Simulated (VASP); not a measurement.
# Si (Fd-3m) in VASP: further runs

Si is run at these levels: PBEsol; tasks: single point, relaxation of cell and atoms.

Program: VASP 6.6.1. These are calculated values, not measurements. Logs are shortened: lines on timing, memory, paths and dates and some standing lists are left out, and cuts for length are marked.

**1. The cell of the first run**

The structure is cubic, space group Fd-3m (No. 227). The conventional cell has a = 5.434 Å, b = 5.434 Å, c = 5.434 Å, α = 90.00°, β = 90.00°, γ = 90.00°. Si (site symmetry -43m) has 4 Si at 2.35 Å within 3.1 Å.

**2. Single point, PBEsol**

Input file INCAR:

```
PREC = Accurate ; ENCUT = 520
EDIFF = 1E-7 ; ISMEAR = 0
SIGMA = 0.02 ; LREAL = False
LASPH = True ; NELM = 60
ALGO = Normal ; ISIF = 2
LWAVE = False ; LCHARG = False
GGA = PS ; NBANDS = 11
```

Input file KPOINTS:

```
regular mesh
0
Gamma
  8 8 8
```

Input file POSCAR:

```
Si
1.0
    0.0000000000      2.7169171026      2.7169171026
    2.7169171026      0.0000000000      2.7169171026
    2.7169171026      2.7169171026      0.0000000000
Si
2
Direct
    0.7500000000      0.7500000000      0.7500000000
    0.5000000000      0.5000000000      0.5000000000
```

Potentials or basis: VASP PAW PBE potentials, release 64 (Si).

The run is started by

```console
> cat potpaw_PBE.64/Si/POTCAR > POTCAR
> mpirun -np 1 vasp_std > vasp.out
```

OUTCAR:

```text
PREC = Accurate
   ENCUT = 520
   EDIFF = 1E-7
   ISMEAR = 0
   LREAL = False
   LASPH = True
   NELM = 60
   ISIF = 2
   GGA = PS

 ion  position               nearest neighbor table
   1  0.750  0.750  0.750-   2 2.35   2 2.35   2 2.35   2 2.35
   2  0.500  0.500  0.500-   1 2.35   1 2.35   1 2.35   1 2.35

  LATTYP: Found a face centered cubic cell.
 ALAT       =     5.4338342052

  Lattice vectors:

 A1 = (   0.0000000000,   2.7169171026,   2.7169171026)
 A2 = (   2.7169171026,   0.0000000000,   2.7169171026)
 A3 = (   2.7169171026,   2.7169171026,   0.0000000000)

Analysis of symmetry for initial positions (statically):
=====================================================================
 Subroutine PRICEL returns:
 Original cell was already a primitive cell.

 Routine SETGRP: Setting up the symmetry group for a
 face centered cubic supercell.

 Subroutine GETGRP returns: Found 48 space group operations
 (whereof 24 operations were pure point group operations)
 out of a pool of 48 trial point group operations.

The static configuration has the point symmetry T_d .
 The point group associated with its full space group is O_h .

Analysis of symmetry for dynamics (positions and initial velocities):
=====================================================================
 Subroutine PRICEL returns:
 Original cell was already a primitive cell.

 Routine SETGRP: Setting up the symmetry group for a
 face centered cubic supercell.

 Subroutine GETGRP returns: Found 48 space group operations
 (whereof 24 operations were pure point group operations)
 out of a pool of 48 trial point group operations.

The dynamic configuration has the point symmetry T_d .
 The point group associated with its full space group is O_h .

 Subroutine INISYM returns: Found 48 space group operations
 (whereof 24 operations are pure point group operations),
 and found     1 'primitive' translations

----------------------------------------------------------------------------------------

                                     Primitive cell

  volume of cell :      40.1106

  direct lattice vectors                    reciprocal lattice vectors
     0.000000000  2.716917103  2.716917103    -0.184032115  0.184032115  0.184032115
     2.716917103  0.000000000  2.716917103     0.184032115 -0.184032115  0.184032115
     2.716917103  2.716917103  0.000000000     0.184032115  0.184032115 -0.184032115

  length of vectors
     3.842301014  3.842301014  3.842301014     0.318752973  0.318752973  0.318752973

  position of ions in fractional coordinates (direct lattice)
     0.750000000  0.750000000  0.750000000
     0.500000000  0.500000000  0.500000000

  ion indices of the primitive-cell ions
   primitive index   ion index
                 1           1
                 2           2

----------------------------------------------------------------------------------------

 KPOINTS: regular mesh

Automatic generation of k-mesh.
 Grid dimensions read from file:
 generate k-points for:    8    8    8

 Generating k-lattice:

  Cartesian coordinates                     Fractional coordinates (reciprocal lattice)
    -0.023004014  0.023004014  0.023004014     0.125000000  0.000000000  0.000000000
     0.023004014 -0.023004014  0.023004014     0.000000000  0.125000000  0.000000000
     0.023004014  0.023004014 -0.023004014     0.000000000  0.000000000  0.125000000

  Length of vectors
     0.039844122  0.039844122  0.039844122

  Shift w.r.t. Gamma in fractional coordinates (k-lattice)
     0.000000000  0.000000000  0.000000000

 Subroutine IBZKPT returns following result:
 ===========================================

 Found     29 irreducible k-points:

 Following reciprocal coordinates:
            Coordinates               Weight
  0.000000  0.000000  0.000000      1.000000
  0.125000  0.000000  0.000000      8.000000
  0.250000  0.000000  0.000000      8.000000
  0.375000  0.000000  0.000000      8.000000
  0.500000  0.000000  0.000000      4.000000
  0.125000  0.125000  0.000000      6.000000
[... 16 lines left out ...]
  0.500000  0.250000  0.125000     48.000000
 -0.375000  0.250000  0.125000     24.000000
 [... further k-points ...]
   k-points           NKPTS =     29   k-points in BZ     NKDIM =     29   number of bands    NBANDS=     11
   number of dos      NEDOS =    301   number of ions     NIONS =      2
   total plane-waves  NPLWV =  27000
   dimension x,y,z NGX =    30 NGY =   30 NGZ =   30
   dimension x,y,z NGXF=    60 NGYF=   60 NGZF=   60
   ions per type =               2
   NGX,Y,Z   is equivalent  to a cutoff of  12.98, 12.98, 12.98 a.u.
   NGXF,Y,Z  is equivalent  to a cutoff of  25.96, 25.96, 25.96 a.u.
 SYSTEM =  unknown system
   PREC   = accura    normal or accurate (medium, high low for compatibility)
   ISTART =      0    job   : 0-new  1-cont  2-samecut
   ICHARG =      2    charge: 1-file 2-atom 10-const
   ISPIN  =      1    spin polarized calculation?
   LNONCOLLINEAR =      F non collinear calculations
   LSORBIT =      F    spin-orbit coupling
   LASPH  =      T    aspherical Exc in radial PAW
   ENCUT  =  520.0 eV  38.22 Ry    6.18 a.u.   7.14  7.14  7.14*2*pi/ulx,y,z
   NELM   =     60;   NELMIN=  2; NELMDL= -5     # of ELM steps
   EDIFF  = 0.1E-06   stopping-criterion for ELM
   LREAL  =      F    real-space projection
   EDIFFG = 0.1E-05   stopping-criterion for IOM
   NSW    =      0    number of steps for IOM
   IBRION =     -1    ionic relax: 0-MD 1-quasi-New 2-CG
   NFREE  =      0    steps in history (QN), initial steepest desc. (CG)
   ISIF   =      2    stress and relaxation
   ISYM   =      2    0-nonsym 1-usesym 2-fastsym
   POTIM  = 0.5000    time-step for ionic-motion
   TEBEG  =    0.0;   TEEND  =   0.0 temperature during run
   PSTRESS=    0.0 pullay stress
   NELECT =       8.0000    total number of electrons
   NUPDOWN=      -1.0000    fix difference up-down
   EMIN   =  10.00;   EMAX   =-10.00  energy-range for DOS
   EFERMI =   0.00;   METHOD = LEGACY
   ISMEAR =     0;   SIGMA  =   0.02  broadening in eV -4-tet -1-fermi 0-gaus
   EFERMI_NEDOS =   21; number of points for ismear=-14 and -15
   IALGO  =     38    algorithm
   IMIX   =      4    mixing-type and parameters
     AMIX     =   0.40;   BMIX     =  1.00
     AMIX_MAG =   1.60;   BMIX_MAG =  1.00
  volume/ion in A,a.u.               =      20.06       135.34
  Fermi-wavevector in a.u.,A,eV,Ry     =   0.956500  1.807523 12.447872  0.914893
  Thomas-Fermi vector in A             =   2.085434
   LORBIT       =      0    0 simple, 1 ext, 2 COOP (PROOUT), +10 PAW based schemes
   GGA     = PS    functional components
   LHFCALC =     F    Hartree Fock is set to
   AEXX    =    0.0000 exact exchange contribution
   IVDW    =     0    specifies the selected vdW correction
   LEPSILON=     F    determine dielectric tensor
   LRPA    =     F    only Hartree local field effects (RPA)
 non-spin polarized calculation
 Gauss-broadening in eV      SIGMA  =   0.02
  energy-cutoff  :      520.00
  volume of cell :       40.11
 maximum number of plane-waves:      1106
 NGX is ok and might be reduce to    30
   NGX = 15   NGY = 15   NGZ = 15

 number of electron       8.0000001 magnetization

 Free energy of the ion-electron system (eV)
  ---------------------------------------------------
  ext. energy  EPLUGINS =         0.00000000
  ---------------------------------------------------
  free energy    TOTEN  =       -11.48911732 eV

  energy without entropy =      -11.48911732  energy(sigma->0) =      -11.48911732

 E-fermi :   5.9270     XC(G=0):  -9.5462

 val. band max:        5.7742317459   @ k =   0.0000   0.0000   0.0000
 cond. band min:       6.2796293728   @ k =   0.3750   0.3750   0.0000
 fundamental gap:      0.5053976269
 Fermi energy:         5.9269524388

 k-point     1 :       0.0000    0.0000    0.0000
  band No.  band energies     occupation
      1      -6.2046      2.00000
      2       5.7742      2.00000
      3       5.7742      2.00000
      4       5.7742      2.00000
      5       8.2901      0.00000
      6       8.2901      0.00000
      7       8.2901      0.00000
      8       9.0787      0.00000
      9      13.4608      0.00000
     10      13.4608      0.00000
     11      13.4771      0.00000

 k-point     2 :       0.1250    0.0000    0.0000
  band No.  band energies     occupation
      1      -6.0000      2.00000
      2       4.1618      2.00000
      3       5.4821      2.00000
      4       5.4821      2.00000
      5       8.2146      0.00000
      6       8.7175      0.00000
      7       8.7175      0.00000
      8      10.4282      0.00000
      9      12.9566      0.00000
     10      12.9566      0.00000
     11      14.2835      0.00000

 k-point     3 :       0.2500    0.0000    0.0000
  band No.  band energies     occupation
      1      -5.4026      2.00000
      2       1.8249      2.00000
      3       5.0098      2.00000
      4       5.0098      2.00000
      5       7.7291      0.00000
      6       9.2303      0.00000
      7       9.2303      0.00000
      8      12.6082      0.00000
      9      12.9036      0.00000
     10      12.9036      0.00000
     11      14.5519      0.00000

 k-point     4 :       0.3750    0.0000    0.0000
  band No.  band energies     occupation
      1      -4.5042      2.00000
      2      -0.2027      2.00000
      3       4.6834      2.00000
      4       4.6834      2.00000
      5       7.3619      0.00000
      6       9.1628      0.00000
      7       9.1628      0.00000
      8      13.4572      0.00000
      9      14.2960      0.00000
     10      14.2960      0.00000
     11      15.3285      0.00000
[... 239 lines left out ...]
 k-point    22 :       0.3750    0.2500    0.1250
  band No.  band energies     occupation
      1      -4.8715      2.00000
      2       1.4770      2.00000
      3       3.0267      2.00000
      4       4.3341      2.00000
      5       8.1463      0.00000
      6       9.6092      0.00000
      7       9.8778      0.00000
      8      11.2273      0.00000
      9      13.4979      0.00000
     10      15.9760      0.00000
     11      16.6901      0.00000

 k-point    23 :       0.5000    0.2500    0.1250
  band No.  band energies     occupation
      1      -3.9789      2.00000
      2      -0.0825      2.00000
      3       2.4168      2.00000
      4       3.8257      2.00000
      5       8.5700      0.00000
      6       9.2522      0.00000
      7      10.7098      0.00000
      8      11.6540      0.00000
      9      14.7260      0.00000
     10      15.4068      0.00000
     11      17.6237      0.00000

 k-point    24 :      -0.3750    0.2500    0.1250
  band No.  band energies     occupation
      1      -3.3199      2.00000
      2      -1.0365      2.00000
      3       2.2893      2.00000
      4       3.5932      2.00000
      5       8.7709      0.00000
      6       8.8115      0.00000
      7      11.6295      0.00000
      8      12.8065      0.00000
      9      13.0927      0.00000
     10      16.2534      0.00000
     11      17.3862      0.00000

 [... further k-points ...]
[... 5 lines left out ...]
  --------------------------------------------------------------------------------------
  -------------------------------------------------------------------------------------
  Total        0.0260245      0.0260245      0.0260245      0.0000000      0.0000000      0.0000000
  in kB        1.0395205      1.0395205      1.0395205      0.0000000      0.0000000      0.0000000
  external PRESSURE =       1.0395205 kB  Pullay stress =       0.0000000 kB

 VOLUME and BASIS-vectors are now :
 -----------------------------------------------------------------------------
  energy-cutoff  :      520.00
  volume of cell :       40.11
      direct lattice vectors                 reciprocal lattice vectors
     0.000000000  2.716917103  2.716917103    -0.184032115  0.184032115  0.184032115
     2.716917103  0.000000000  2.716917103     0.184032115 -0.184032115  0.184032115
     2.716917103  2.716917103  0.000000000     0.184032115  0.184032115 -0.184032115

 POSITION                                       TOTAL-FORCE (eV/Angst)
 -----------------------------------------------------------------------------------
      4.07538      4.07538      4.07538        -0.000000     -0.000000     -0.000000
      2.71692      2.71692      2.71692         0.000000      0.000000      0.000000
 -----------------------------------------------------------------------------------
    total drift:                                0.000000     -0.000000     -0.000000

  FREE ENERGIE OF THE ION-ELECTRON SYSTEM (eV)
  ---------------------------------------------------
  free  energy   TOTEN  =       -11.4891173197 eV

  energy  without entropy=      -11.4891173197  energy(sigma->0) =      -11.48911732
```

Run time: 5.7 s. Hardware: 1 thread of Intel Xeon 6975P-C (Granite Rapids), shared host; peak memory 0.15 GiB.

What came out:

| Quantity | Value |
| --- | --- |
| Free energy | -11.4891 eV |
| Pressure | 0.1 GPa |
| Band gap on the k mesh | 0.51 eV, indirect (least direct gap 2.52 eV) |

Caveat: the PAW data sets were made with another functional, which shifts forces and pressure a little. A k mesh can miss the band edges.

**3. Relaxation of cell and atoms, PBEsol**

This run uses another cell than the first one, of 20.16 Å³/atom, 1.005 times its volume.

Input file INCAR:

```
PREC = Accurate
ENCUT = 600
EDIFF = 1E-7
ISMEAR = 0
SIGMA = 0.02
LREAL = False
LASPH = True
NELM = 80
ALGO = Normal
ISIF = 3
LWAVE = False
LCHARG = False
GGA = PS
IBRION = 2
NSW = 100
EDIFFG = -0.005
```

KPOINTS is that of step 2.

Input file POSCAR:

```
Si
1.0
    0.0000000000      2.7218511900      2.7218511900
    2.7218511900      0.0000000000      2.7218511900
    2.7218511900      2.7218511900      0.0000000000
Si
2
Direct
    0.7500000000      0.7500000000      0.7500000000
    0.5000000000      0.5000000000      0.5000000000
```

Potentials or basis: VASP PAW PBE potentials, release 64 (Si).

The run is started by

```console
> cat potpaw_PBE.64/Si/POTCAR > POTCAR
> mpirun -np 1 vasp_std > vasp.out
```

OUTCAR:

```text
PREC = Accurate
   ENCUT = 600
   EDIFF = 1E-7
   ISMEAR = 0
   LREAL = False
   LASPH = True
   NELM = 80
   ISIF = 3
   GGA = PS
   IBRION = 2
   NSW = 100
   EDIFFG = -0.005

 ion  position               nearest neighbor table
   1  0.750  0.750  0.750-   2 2.36   2 2.36   2 2.36   2 2.36
   2  0.500  0.500  0.500-   1 2.36   1 2.36   1 2.36   1 2.36

  LATTYP: Found a face centered cubic cell.
 ALAT       =     5.4437023800

  Lattice vectors:

 A1 = (   0.0000000000,   2.7218511900,   2.7218511900)
 A2 = (   2.7218511900,   0.0000000000,   2.7218511900)
 A3 = (   2.7218511900,   2.7218511900,   0.0000000000)

Analysis of symmetry for initial positions (statically):
=====================================================================
 Subroutine PRICEL returns:
[... 253 lines left out ...]

  energy without entropy =      -11.48909519  energy(sigma->0) =      -11.48909519

 E-fermi :   5.8565     XC(G=0):  -9.5419

 val. band max:        5.7628962910   @ k =   0.0000   0.0000   0.0000
 cond. band min:       6.2701525721   @ k =   0.3750   0.3750   0.0000
 fundamental gap:      0.5072562810
 Fermi energy:         5.8564622249

 k-point     1 :       0.0000    0.0000    0.0000
  band No.  band energies     occupation
      1      -6.2082      2.00000
      2       5.7629      2.00000
      3       5.7629      2.00000
      4       5.7629      2.00000
      5       8.2783      0.00000
      6       8.2783      0.00000
      7       8.2783      0.00000
      8       9.0547      0.00000
[... 243 lines left out ...]
 k-point    24 :      -0.3750    0.2500    0.1250
  band No.  band energies     occupation
      1      -3.3268      2.00000
      2      -1.0436      2.00000
      3       2.2812      2.00000
      4       3.5844      2.00000
      5       8.7573      0.00000
      6       8.8009      0.00000
      7      11.6148      0.00000
      8      12.7923      0.00000

 [... further k-points ...]
[... 5 lines left out ...]
  --------------------------------------------------------------------------------------
  -------------------------------------------------------------------------------------
  Total        0.0012585      0.0012585      0.0012585      0.0000000      0.0000000      0.0000000
  in kB        0.0502142      0.0502142      0.0502142      0.0000000      0.0000000      0.0000000
  external PRESSURE =       0.0502142 kB  Pullay stress =       0.0000000 kB
[... 17 lines left out ...]
  FREE ENERGIE OF THE ION-ELECTRON SYSTEM (eV)
  ---------------------------------------------------
  free  energy   TOTEN  =       -11.4890951902 eV

  energy  without entropy=      -11.4890951902  energy(sigma->0) =      -11.48909519

 reached required accuracy - stopping structural energy minimisation
```

OSZICAR:

```text
N       E                     dE             d eps       ncg     rms          rms(c)
DAV:   1     0.106528177751E+02    0.10653E+02   -0.37063E+03   464   0.911E+02
DAV:   2    -0.114249495549E+02   -0.22078E+02   -0.21592E+02   744   0.912E+01
DAV:   3    -0.117076055739E+02   -0.28266E+00   -0.28266E+00   584   0.133E+01
[... 20 lines left out ...]
DAV:   2    -0.114891144135E+02    0.35727E-04   -0.32015E-05   584   0.383E-02    0.250E-02
DAV:   3    -0.114890958888E+02    0.18525E-04   -0.39185E-05   536   0.317E-02    0.752E-03
DAV:   4    -0.114890957545E+02    0.13435E-06   -0.36719E-07   592   0.552E-03    0.668E-03
DAV:   5    -0.114890951788E+02    0.57565E-06   -0.42987E-08   272   0.164E-03    0.136E-03
DAV:   6    -0.114890951902E+02   -0.11359E-07   -0.19364E-09   232   0.454E-04
   3 F= -.11489095E+02 E0= -.11489095E+02  d E =-.217955E-03
```

CONTCAR:

```text
Si
   1.00000000000000
    -0.0000000000000000    2.7179290960781057    2.7179290960781057
     2.7179290960781057   -0.0000000000000000    2.7179290960781057
     2.7179290960781057    2.7179290960781057   -0.0000000000000000
  Si
     2
Direct
     0.7500000000000000    0.7500000000000000    0.7500000000000000
     0.5000000000000000    0.5000000000000000    0.5000000000000000

  0.00000000E+00  0.00000000E+00  0.00000000E+00
  0.00000000E+00  0.00000000E+00  0.00000000E+00
```

It took 7.9 s on 1 thread of Intel Xeon 6975P-C (Granite Rapids), shared host; peak memory 0.17 GiB.

Results:

```
Free energy                            : -11.4891 eV
Relaxed volume                         : 20.08 Å³/atom
Relaxed cell                           : a = 3.844 Å, b = 3.844 Å, c = 3.844 Å, α = 60.00°, β = 60.00°, γ = 60.00°
Space group after relaxing (to 0.05 Å) : Fd-3m (No. 227)
Energy gained by relaxing              : 0.1 meV/atom
Ionic steps                            : 3
Pressure after relaxing                : 0.0 GPa
Band gap on the k mesh                 : 0.51 eV, indirect (least direct gap 2.52 eV)
```

Step by step:
```
step  energy change (eV)  largest force (eV/Å)  pressure (GPa)  volume (Å³)
   1              0.0000                0.0000           -0.40        40.33
   2             -0.0001                0.0000            0.28        40.04
   3             -0.0002                0.0000            0.01        40.16
```

Final structure:
```xyz
2
Lattice="0.0000 2.7179 2.7179 2.7179 0.0000 2.7179 2.7179 2.7179 0.0000" Properties=species:S:1:pos:R:3 pbc="T T T"
Si    4.0769    4.0769    4.0769
Si    2.7179    2.7179    2.7179
```

Levels at points of the mesh, in eV from the valence-band top:
| k point | band 1 | band 2 | band 3 | band 4 | band 5 | band 6 | band 7 | band 8 |
| --- | --- | --- | --- | --- | --- | --- | --- | --- |
| (0.00, 0.00, 0.00) | -11.97 | 0.00 | 0.00 | 0.00 | 2.52 | 2.52 | 2.52 | 3.29 |
| (0.50, 0.00, 0.00) | -9.63 | -7.00 | -1.20 | -1.20 | 1.46 | 3.27 | 3.27 | 7.51 |
| (0.50, 0.50, 0.00) | -7.82 | -7.82 | -2.87 | -2.87 | 0.59 | 0.59 | 10.04 | 10.04 |

Caveat: the PAW data sets were made with another functional, which shifts forces and pressure a little. PBEsol gaps usually lie below the measured ones, often by a third to a half.
